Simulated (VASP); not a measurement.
Here is a VASP 6.6.1 calculation.

The input POSCAR:

```
MgO
1.0
    3.3868637449      0.0000000000      0.0000000000
   -1.6934318725      2.9331100423      0.0000000000
    0.0000000000      0.0000000000      5.1853972630
Mg O
2 2
Direct
    0.3333333333      0.6666666667     -0.0086890223
    0.6666666667      0.3333333333      0.4913109777
    0.3333333333      0.6666666667      0.3836890223
    0.6666666667      0.3333333333      0.8836890223
```

Contents of INCAR.step1:

```
SYSTEM = MgO
ALGO = Normal
EDIFF = 1E-5
ENCUT = 520
GGA = PE
ISIF = 2
ISMEAR = 0
LASPH = .True.
LCHARG = .False.
LREAL = .False.
LWAVE = .True.
NBANDS = 16
NELM = 80
PREC = Accurate
SIGMA = 0.01
```

The input INCAR.step2:

```
SYSTEM = MgO
ALGO = Normal
EDIFF = 1E-6
ENCUT = 520
GGA = PE
HFSCREEN = 0.2079
ISIF = 2
ISMEAR = 0
ISTART = 1
LASPH = .True.
LCHARG = .False.
LHFCALC = .True.
LREAL = .False.
LWAVE = .False.
NBANDS = 16
NELM = 80
PREC = Accurate
PRECFOCK = Normal
SIGMA = 0.01
```

The input KPOINTS:

```
k-points
0
Gamma
  6 6 4
  0 0 0
```

Potentials or basis: VASP PAW PBE potentials, release 64 (Mg, O).

Command:

```console
$ cat potpaw_PBE.64/Mg/POTCAR potpaw_PBE.64/O/POTCAR > POTCAR
$ cp INCAR.step1 INCAR
$ mpirun -np 1 vasp_std > vasp.out
$ cp INCAR.step2 INCAR
$ mpirun -np 1 vasp_std > vasp.out
```

**Question.** Estimate the largest force.

**Answer.** 0.004 eV/Å.

**Question.** Estimate the band gap on the k mesh.

**Answer.** 4.62 eV.

Stress tensor (GPa, compression positive):
```
-10.29   0.00   0.00
  0.00 -10.29   0.00
  0.00   0.00  -8.17
```

Caveat: the cell differs from its parent crystal (strain +3.0%); the cell stands under tension; the structure was generated, so it needn't be the stable form of MgO; the PAW data sets were made with another functional, which shifts forces and pressure a little.

The HSE06 single point behind this (4 atoms in its input) took 23 min (wall time) on one MPI rank of Intel Xeon 6975P-C (Granite Rapids). The host was shared, so the time is rough.
